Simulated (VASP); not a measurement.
# MnS (R-3m) in VASP: single point with PBEsol

Aim: the single point of MnS with PBEsol.

Everything below comes from runs of VASP 6.6.1. Logs are shortened: lines on timing, memory, paths and dates and some standing lists are left out, and cuts for length are marked.

## Step 1: The cell of the first run

The structure is trigonal, space group R-3m (No. 166). The conventional cell has a = 3.660 Å, b = 3.660 Å, c = 8.913 Å, α = 90.00°, β = 90.00°, γ = 120.00°. Within 3.4 Å of Mn (site symmetry -3m) lie 6 S at 2.58 Å. S (site symmetry -3m) has 6 Mn at 2.58 Å within 3.4 Å.

## Step 2: Single point, PBEsol, collinear spin, ferromagnetic start

Input file INCAR:

```
SYSTEM = MnS
PREC = Accurate
ENCUT = 500
EDIFF = 1E-6
ISMEAR = -1
SIGMA = 0.1
LREAL = .False.
LASPH = .True.
NELM = 200
ALGO = Normal
ISIF = 2
LWAVE = .False.
LCHARG = .False.
ISPIN = 2
MAGMOM = 4 4 0 0
LORBIT = 11
LMAXMIX = 4
GGA = PS
NBANDS = 31
GGA_COMPAT = .False.
```

Input file KPOINTS:

```
Automatic mesh
0
Gamma
  7 7 7
  0 0 0
```

Input file POSCAR:

```
MnS
1.0
    1.8300000000      1.0565500000      5.9418400000
   -1.8300000000      1.0565500000      5.9418400000
    0.0000000000     -2.1131000000      5.9418400000
Mn S
2 2
Direct
    0.0000000000      0.0000000000      0.0000000000
    0.5000000000      0.5000000000      0.5000000000
    0.7500000000      0.7500000000      0.7500000000
    0.2500000000      0.2500000000      0.2500000000
```

Potentials or basis: VASP PAW PBE potentials, release 64 (Mn_pv, S).

Started as:

```console
$ cat potpaw_PBE.64/Mn_pv/POTCAR potpaw_PBE.64/S/POTCAR > POTCAR
$ mpirun -np 1 vasp_std > vasp.out
```

OUTCAR:

```text
SYSTEM = MnS
   PREC = Accurate
   ENCUT = 500
   EDIFF = 1E-6
   ISMEAR = -1
   LREAL = .False.
   LASPH = .True.
   NELM = 200
   ISIF = 2
   ISPIN = 2
   LORBIT = 11
   GGA = PS

 ion  position               nearest neighbor table
   1  0.000  0.000  0.000-   3 2.58   4 2.58   3 2.58   3 2.58   4 2.58   4 2.58
   2  0.500  0.500  0.500-   4 2.58   3 2.58   4 2.58   4 2.58   3 2.58   3 2.58
   3  0.750  0.750  0.750-   2 2.58   1 2.58   2 2.58   2 2.58   1 2.58   1 2.58
   4  0.250  0.250  0.250-   1 2.58   2 2.58   1 2.58   1 2.58   2 2.58   2 2.58

  LATTYP: Found a trigonal (rhomboedric) cell.
 ALAT       =     6.3063983769
 COS(alpha) =     0.8315894200

  Lattice vectors:

 A1 = (   1.8300000000,   1.0565500000,   5.9418400000)
 A2 = (  -1.8300000000,   1.0565500000,   5.9418400000)
 A3 = (   0.0000000000,  -2.1131000000,   5.9418400000)

Analysis of symmetry for initial positions (statically):
=====================================================================
 Subroutine PRICEL returns following result:

  LATTYP: Found a trigonal (rhomboedric) cell.
 ALAT       =     3.6457596669
 COS(alpha) =     0.4960863727
[... 12 lines left out ...]
 Subroutine GETGRP returns: Found 12 space group operations
 (whereof 12 operations were pure point group operations)
 out of a pool of 12 trial point group operations.

The static configuration has the point symmetry D_3d.

Analysis of symmetry for dynamics (positions and initial velocities):
=====================================================================
 Subroutine PRICEL returns following result:

  LATTYP: Found a trigonal (rhomboedric) cell.
 ALAT       =     3.6457596669
 COS(alpha) =     0.4960863727
[... 12 lines left out ...]
 Subroutine GETGRP returns: Found 12 space group operations
 (whereof 12 operations were pure point group operations)
 out of a pool of 12 trial point group operations.

The dynamic configuration has the point symmetry D_3d.

Analysis of structural, dynamic, and magnetic symmetry:
=====================================================================
 Subroutine PRICEL returns following result:

  LATTYP: Found a trigonal (rhomboedric) cell.
 ALAT       =     3.6457596669
 COS(alpha) =     0.4960863727
[... 12 lines left out ...]
 Subroutine GETGRP returns: Found 12 space group operations
 (whereof 12 operations were pure point group operations)
 out of a pool of 12 trial point group operations.

The overall configuration has the point symmetry D_3d.

 Subroutine INISYM returns: Found 12 space group operations
 (whereof 12 operations are pure point group operations),
 and found     2 'primitive' translations

----------------------------------------------------------------------------------------

                                     Primitive cell

  volume of cell :      34.4654

  direct lattice vectors                    reciprocal lattice vectors
    -1.830000000 -1.056550000  2.970920000    -0.273224044 -0.157746123  0.112198690
     1.830000000 -1.056550000  2.970920000     0.273224044 -0.157746123  0.112198690
     0.000000000  2.113100000  2.970920000     0.000000000  0.315492247  0.112198690

  length of vectors
     3.645759667  3.645759667  3.645758804     0.334848867  0.334848867  0.334849076

  position of ions in fractional coordinates (direct lattice)
     0.000000000  0.000000000  0.000000000
     0.500000000  0.500000000  0.500000000

  ion indices of the primitive-cell ions
   primitive index   ion index
                 1           1
                 2           3

----------------------------------------------------------------------------------------

 KPOINTS: Automatic mesh

Automatic generation of k-mesh.
 Grid dimensions read from file:
 generate k-points for:    7    7    7

 Generating k-lattice:

  Cartesian coordinates                     Fractional coordinates (reciprocal lattice)
     0.039032006  0.022535160  0.008014192     0.142857143  0.000000000  0.000000000
    -0.039032006  0.022535160  0.008014192     0.000000000  0.142857143  0.000000000
     0.000000000 -0.045070321  0.008014192     0.000000000  0.000000000  0.142857143

  Length of vectors
     0.045777268  0.045777268  0.045777299

  Shift w.r.t. Gamma in fractional coordinates (k-lattice)
     0.000000000  0.000000000  0.000000000

 Subroutine IBZKPT returns following result:
 ===========================================

 Found     44 irreducible k-points:

 Following reciprocal coordinates:
            Coordinates               Weight
  0.000000  0.000000  0.000000      1.000000
  0.142857 -0.000000  0.000000      6.000000
  0.285714  0.000000  0.000000      6.000000
  0.428571 -0.000000  0.000000      6.000000
  0.142857  0.142857  0.000000      6.000000
  0.285714  0.142857  0.000000     12.000000
[... 16 lines left out ...]
  0.285714  0.285714  0.142857      6.000000
  0.428571  0.285714  0.142857     12.000000
 [... further k-points ...]
   k-points           NKPTS =     44   k-points in BZ     NKDIM =     44   number of bands    NBANDS=     31
   number of dos      NEDOS =    301   number of ions     NIONS =      4
   total plane-waves  NPLWV = 110592
   dimension x,y,z NGX =    48 NGY =   48 NGZ =   48
   dimension x,y,z NGXF=    96 NGYF=   96 NGZF=   96
   ions per type =               2   2
   NGX,Y,Z   is equivalent  to a cutoff of  12.65, 12.65, 12.65 a.u.
   NGXF,Y,Z  is equivalent  to a cutoff of  25.31, 25.31, 25.31 a.u.
 SYSTEM =  MnS
   PREC   = accura    normal or accurate (medium, high low for compatibility)
   ISTART =      0    job   : 0-new  1-cont  2-samecut
   ICHARG =      2    charge: 1-file 2-atom 10-const
   ISPIN  =      2    spin polarized calculation?
   LNONCOLLINEAR =      F non collinear calculations
   LSORBIT =      F    spin-orbit coupling
   LASPH  =      T    aspherical Exc in radial PAW
   ENCUT  =  500.0 eV  36.75 Ry    6.06 a.u.  11.50 11.50 11.50*2*pi/ulx,y,z
   NELM   =    200;   NELMIN=  2; NELMDL= -5     # of ELM steps
   EDIFF  = 0.1E-05   stopping-criterion for ELM
   LREAL  =      F    real-space projection
   EDIFFG = 0.1E-04   stopping-criterion for IOM
   NSW    =      0    number of steps for IOM
   IBRION =     -1    ionic relax: 0-MD 1-quasi-New 2-CG
   NFREE  =      0    steps in history (QN), initial steepest desc. (CG)
   ISIF   =      2    stress and relaxation
   ISYM   =      2    0-nonsym 1-usesym 2-fastsym
   POTIM  = 0.5000    time-step for ionic-motion
   TEBEG  =    0.0;   TEEND  =   0.0 temperature during run
   PSTRESS=    0.0 pullay stress
   NELECT =      38.0000    total number of electrons
   NUPDOWN=      -1.0000    fix difference up-down
   EMIN   =  10.00;   EMAX   =-10.00  energy-range for DOS
   EFERMI =   0.00;   METHOD = LEGACY
   ISMEAR =    -1;   SIGMA  =   0.10  broadening in eV -4-tet -1-fermi 0-gaus
   EFERMI_NEDOS =   21; number of points for ismear=-14 and -15
   IALGO  =     38    algorithm
   IMIX   =      4    mixing-type and parameters
     AMIX     =   0.40;   BMIX     =  1.00
     AMIX_MAG =   1.60;   BMIX_MAG =  1.00
  volume/ion in A,a.u.               =      17.23       116.29
  Fermi-wavevector in a.u.,A,eV,Ry     =   1.342347  2.536669 24.516289  1.801896
  Thomas-Fermi vector in A             =   2.470508
   LORBIT       =     11    0 simple, 1 ext, 2 COOP (PROOUT), +10 PAW based schemes
   GGA     = PS    functional components
   LHFCALC =     F    Hartree Fock is set to
   AEXX    =    0.0000 exact exchange contribution
   IVDW    =     0    specifies the selected vdW correction
   LEPSILON=     F    determine dielectric tensor
   LRPA    =     F    only Hartree local field effects (RPA)
 spin polarized calculation
  energy-cutoff  :      500.00
  volume of cell :       68.93
 maximum number of plane-waves:      1774
 NGX is ok and might be reduce to    48

 number of electron      38.0000002 magnetization       9.1611680

 Free energy of the ion-electron system (eV)
  ---------------------------------------------------
  ext. energy  EPLUGINS =         0.00000000
  ---------------------------------------------------
  free energy    TOTEN  =       -29.81976541 eV

  energy without entropy =      -29.76100327  energy(sigma->0) =      -29.79038434

 E-fermi :   6.8116     XC(G=0): -10.9418

 val. band max:        6.7994158736   @ k =  -0.2857   0.2857   0.0000
 cond. band min:       6.8130494541   @ k =  -0.4286  -0.4286   0.1429
 fundamental gap:      0.0136335804
 Fermi energy:         6.8115682693

 spin component 1

 k-point     1 :       0.0000    0.0000    0.0000
  band No.  band energies     occupation
      1     -43.6578      1.00000
      2     -43.6498      1.00000
      3     -43.6498      1.00000
      4     -43.6484      1.00000
      5     -43.6484      1.00000
      6     -43.6483      1.00000
[... 805 lines left out ...]
     30      13.5402      0.00000
     31      14.9093      0.00000

 [... further k-points ...]

 spin component 2

 k-point     1 :       0.0000    0.0000    0.0000
  band No.  band energies     occupation
      1     -39.2877      1.00000
      2     -39.2773      1.00000
      3     -39.2773      1.00000
      4     -39.2755      1.00000
      5     -39.2755      1.00000
      6     -39.2749      1.00000
[... 805 lines left out ...]
     30      14.5754      0.00000
     31      15.7859      0.00000

 [... further k-points ...]

------------------------ aborting loop because EDIFF is reached ----------------------------------------

  FORCE on cell =-STRESS in cart. coord.  units (eV):
  Direction    XX          YY          ZZ          XY          YZ          ZX
  --------------------------------------------------------------------------------------
  -------------------------------------------------------------------------------------
  Total       -2.9209275     -2.9209220     -2.6986487      0.0000000     -0.0000000      0.0000000
  in kB      -67.8919080    -67.8917804    -62.7254214      0.0000000     -0.0000000      0.0000000
  external PRESSURE =     -66.1697033 kB  Pullay stress =       0.0000000 kB

 VOLUME and BASIS-vectors are now :
 -----------------------------------------------------------------------------
  energy-cutoff  :      500.00
  volume of cell :       68.93
      direct lattice vectors                 reciprocal lattice vectors
     1.830000000  1.056550000  5.941840000     0.273224044  0.157746123  0.056099345
    -1.830000000  1.056550000  5.941840000    -0.273224044  0.157746123  0.056099345
     0.000000000 -2.113100000  5.941840000     0.000000000 -0.315492247  0.056099345

 POSITION                                       TOTAL-FORCE (eV/Angst)
 -----------------------------------------------------------------------------------
      0.00000      0.00000      0.00000        -0.000000      0.000000     -0.000000
      0.00000      0.00000      8.91276         0.000000     -0.000000      0.000000
      0.00000      0.00000     13.36914        -0.000000      0.000000     -0.000000
      0.00000      0.00000      4.45638         0.000000     -0.000000     -0.000000
 -----------------------------------------------------------------------------------
    total drift:                                0.000000      0.000000     -0.000000

  FREE ENERGIE OF THE ION-ELECTRON SYSTEM (eV)
  ---------------------------------------------------
  free  energy   TOTEN  =       -29.8197654127 eV

  energy  without entropy=      -29.7610032711  energy(sigma->0) =      -29.79038434

 total charge

# of ion       s       p       d       tot
------------------------------------------
    1        0.222   6.173   4.944  11.339
    2        0.222   6.173   4.944  11.339
    3        1.323   2.371   0.000   3.694
    4        1.323   2.371   0.000   3.694
--------------------------------------------------
tot          3.090  17.088   9.887  30.066

 magnetization (x)

# of ion       s       p       d       tot
------------------------------------------
    1        0.051   0.040   4.066   4.156
    2        0.051   0.040   4.066   4.156
    3        0.026   0.062   0.000   0.088
    4        0.026   0.062   0.000   0.088
--------------------------------------------------
tot          0.153   0.204   8.132   8.489
```

It took 7.1 min on 1 thread of Intel Xeon 8481C, shared host; peak memory 0.47 GiB.

Results:

```yaml
Free_energy: -29.8198 eV
Pressure: -6.6 GPa
Net_moment: 9.16 μB per cell
Site_moments: Mn +4.16; S +0.09 μB
Valence_electrons_inside_the_program's_atomic_spheres: Mn 11.34; S 3.69
```

Levels at points of the mesh, in eV from the Fermi level:
Spin up:
```
           k point  band 21  band 22  band 23  band 24  band 25  band 26  band 27  band 28
(0.00, 0.00, 0.00)    -1.92    -1.88     0.51     0.51     1.81     2.68     5.29     5.29
```
Spin down:
```
           k point  band 10  band 11  band 12  band 13  band 14  band 15  band 16  band 17  band 18  band 19
(0.00, 0.00, 0.00)    -3.48    -3.48    -1.69    -1.69    -1.64     0.17     0.17     0.20     0.27     0.27
```

Caveat: the cell stands under tension; the PAW data sets were made with another functional, which shifts forces and pressure a little; semilocal functionals often make such compounds metallic where correlation or magnetic order opens a gap, which also shifts bond lengths; the run started ferromagnetic, and an antiferromagnetic order may lie lower in energy. With open d or f shells a metallic result of PBEsol can be an artefact of self-interaction; +U or a hybrid may open a gap.
